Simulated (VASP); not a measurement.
V: single point with r2SCAN

V:

```
V
1.0
    -1.51140    1.51140    1.51140
     1.51140   -1.51140    1.51140
     1.51140    1.51140   -1.51140
V
1
Cartesian
  0.0000 0.0000 0.0000
```

```json
{"Program": "VASP 6.6.1", "Task": "single point", "Functional": "r2SCAN", "Potentials or basis": "VASP PAW PBE potentials, release 64 (V_sv)", "Cutoff": "520 eV", "k mesh": "24 × 24 × 24", "Occupations": "fermi-dirac, width 0.1 eV", "Spin": "no spin polarisation", "Dipole correction": "no", "Further INCAR settings": "ALGO = Normal; EDIFF = 1e-06; NBANDS = 12"}
```

```yaml
Pressure: -6.4 GPa
Band_gap_on_the_k_mesh: zero (an odd number of electrons rules out a gap without spin polarisation)
```

Levels at points of the mesh, in eV from the Fermi level:
```
           k point  band 3  band 4  band 5  band 6  band 7  band 8  band 9  band 10  band 11  band 12
(0.00, 0.00, 0.00)  -38.56  -38.56   -7.02    0.46    0.46    0.46    2.58     2.58    21.03    21.03
(0.50, 0.00, 0.00)  -38.83  -38.56   -3.27   -1.11    1.40    2.55    2.94     4.13    10.27    16.29
(0.50, 0.50, 0.50)  -39.15  -39.15   -3.00   -3.00    3.75    3.75    3.75    10.38    10.38    10.38
```

Run time: 2.8 min on 1 thread of Intel Xeon 8481C (shared host), peak memory 0.18 GiB.

Caveat: the cell stands under tension; the PAW data sets were made with another functional, which shifts forces and pressure a little.
